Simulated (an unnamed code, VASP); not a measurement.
# Mn3Si: VASP beside the unnamed code

File INCAR:

```
SYSTEM = Mn3Si
PREC = Accurate
ENCUT = 520
EDIFF = 1E-6
ISMEAR = -1
SIGMA = 0.05
LREAL = .FALSE.
LASPH = .TRUE.
NELM = 150
ALGO = Normal
ISIF = 2
LWAVE = .FALSE.
LCHARG = .FALSE.
ISPIN = 2
MAGMOM = 4 -4 -4 0
LORBIT = 11
LMAXMIX = 4
NBANDS = 34
```

Contents of KPOINTS:

```
regular mesh
0
G
  10 10 10
  0 0 0
```

POSCAR

```
Mn3Si
1.0
    0.0000000000      2.8610000000      2.8610000000
    2.8610000000      0.0000000000      2.8610000000
    2.8610000000      2.8610000000      0.0000000000
Mn Si
3 1
Direct
    0.5000000000      0.5000000000      0.5000000000
    0.2500000000      0.2500000000      0.2500000000
    0.7500000000      0.7500000000      0.7500000000
    0.0000000000      0.0000000000      0.0000000000
```

Input for the unnamed code:

```yaml
crystal:
  lattice:
    - [0.0, 2.861, 2.861]
    - [2.861, 0.0, 2.861]
    - [2.861, 2.861, 0.0]
  atoms:
    - { symbol: Mn, position: [0.5, 0.5, 0.5], spin: 4.0 }
    - { symbol: Mn, position: [0.25, 0.25, 0.25], spin: -4.0 }
    - { symbol: Mn, position: [0.75, 0.75, 0.75], spin: -4.0 }
    - { symbol: Si, position: [0.0, 0.0, 0.0] }
magnetization:
  spin_polarized: true
kpoints:
  mp_grid: { grid: [10, 10, 10] }
scf:
  occupations: { method: fermi_dirac, width: 0.05 }
  lower_state_search: "off"
hamiltonian:
  xc: lda
  pseudopotentials: { kind: paw }
output:
  forces: true
  stress: true
  eigenvalues: true
  populations: true
  write_density: true
  write_potential: true
  elf: true
  volumetric_format: npy
```

Alike in both runs: task single point; functional LDA; k mesh 10 × 10 × 10; occupations fermi-dirac, width 0.05 eV; collinear spin.

|  | VASP | unnamed code |
| --- | --- | --- |
| version | VASP 6.6.1 | unnamed code |
| potentials or method | VASP PAW LDA potentials, release 64 (Mn_pv, Si) | PAW with the unnamed code's default frozen-core files, scalar-relativistic |
| plane-wave cutoff (eV) | 520 | 420 |
| valence electrons in the cell | 43 | 49 |

```csv
,VASP,unnamed code,unnamed code less VASP
pressure (GPa),-24.0,-23.4,+0.65
net moment per atom (μB),0.27,0.26,-0.011
size of the moment on the site where the two differ most (μB),2.29,2.37,+0.073
```

LDA's correlation is that of Perdew and Zunger in VASP and of Perdew and Wang (1992) in the unnamed code. Site moments also hang on the region over which each program counts them. VASP's potentials hold 43 valence electrons a cell and the unnamed code's 49, so a difference there can come from the potentials and not from the codes.

Time and hardware:

|  | VASP | unnamed code |
| --- | --- | --- |
| wall time | not given | 8.3 s |
| run on | 1 core | 2 threads |
| processor | Intel Xeon 6975P-C (Granite Rapids) | Arm Neoverse V1 |
| launch command | `mpirun -np 1 vasp_std > vasp.out` | `dft run input.yaml --threads 2 --pin off --max-ram 6144MiB --backend cpu --events-out ev --progress --plain --runs-dir out` |

Each time is that of a single run on a shared host, so it is rough. A time includes anything else that the run computed. The unnamed code was a development build. These times show the scale of the cost.
